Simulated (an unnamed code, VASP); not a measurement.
## Ba3HfO: VASP beside the unnamed code

```
Ba Hf O
1.0
     4.87034    0.00000    0.00000
     0.00000    4.87034    0.00000
     0.00000    0.00000    6.44328
Ba Hf O
3 1 1
Direct
  0.50000 0.00000 0.50000
  0.00000 0.50000 0.50000
  0.00000 0.00000 0.00000
  0.50000 0.50000 0.00000
  0.50000 0.50000 0.50000
```

Alike in both runs: task relaxation of cell and atoms; functional PBE; k mesh 4 × 4 × 4; occupations gaussian, width 0.1 eV; no spin polarisation.

```csv
,VASP,unnamed code
version,VASP 6.6.1,unnamed code
potentials or method,"VASP PAW PBE potentials, release 64 (Ba_sv, Hf_pv, O)","scalar-relativistic, plane waves, PAW"
plane-wave cutoff (eV),600,420
valence electrons in the cell,46,62
```

VASP gave:

* gap on the k mesh at the Fermi level, each at its own relaxed structure (eV): none
* relaxed volume (Å³/atom): 34.32
* relaxed length of the cell vector where the two differ most in proportion (Å): 6.440

Problem. What did the unnamed code give for the same quantities?

Solution. gap on the k mesh at the Fermi level, each at its own relaxed structure (eV): none; relaxed volume (Å³/atom): 35.54; relaxed length of the cell vector where the two differ most in proportion (Å): 6.559.

A gap of «none» marks a metal or a gap that the smearing closes. VASP's potentials hold 46 valence electrons a cell and the unnamed code's 62, so a difference there can come from the potentials and not from the codes.

Neither program's run includes spin-orbit coupling.

Run times:

- unnamed code: 172 s of wall time on 1 thread of an Arm Neoverse V1, started by `dft run input.yaml --threads 1 --pin off --max-ram 2560MiB --backend cpu --events-out ev --progress --plain --runs-dir out`.

Each time is that of a single run on a shared host, so it is rough. The unnamed code's time covers its whole relaxation, of 17 steps. The unnamed code was a development build. These times show the scale of the cost.
